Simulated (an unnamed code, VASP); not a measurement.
**Sr: VASP beside the unnamed code**

```
Sr
1.0
     4.17522    0.00000    0.00000
    -2.08761    3.61585    0.00000
     0.00000    0.00000    7.51250
Sr
2
Direct
  0.33333 0.66667 0.25000
  0.66667 0.33333 0.75000
```

Alike in both runs: task single point; functional r2SCAN; k mesh 12 × 12 × 8; occupations gaussian, width 0.15 eV; no spin polarisation.

|  | VASP | unnamed code |
| --- | --- | --- |
| version | VASP 6.6.1 | unnamed code |
| potentials or method | VASP PAW PBE potentials, release 64 (Sr_sv) | scalar-relativistic, plane waves, PAW |
| plane-wave cutoff (eV) | 520 | 500 |
| valence electrons in the cell | 20 | 20 |

```tsv
	VASP	unnamed code	unnamed code less VASP
gap on the k mesh at the Fermi level (eV)	none	none	-
pressure (GPa)	0.1	0.1	-0.02
traceless stress, the component that is largest in VASP (GPa)	-1.55	-1.55	+0.002
```

VASP's potentials were made for PBE, not for r2SCAN. A gap of «none» marks a metal or a gap that the smearing closes.

Run times:

|  | VASP | unnamed code |
| --- | --- | --- |
| wall time | not given | 19 s |
| run on | 1 core | 1 thread |
| processor | Intel Xeon 6975P-C (Granite Rapids) | Arm Neoverse V2 |
| launch command | `mpirun -np 1 vasp_std > vasp.out` | `dft run input.yaml --threads 1 --pin off --max-ram 2560MiB --backend cpu --events-out ev --progress --plain --runs-dir out` |

Each run was timed once on a host shared with other jobs, which can slow it. A run may also have computed things that aren't shown. The unnamed code was a development build. These times show the scale of the cost.
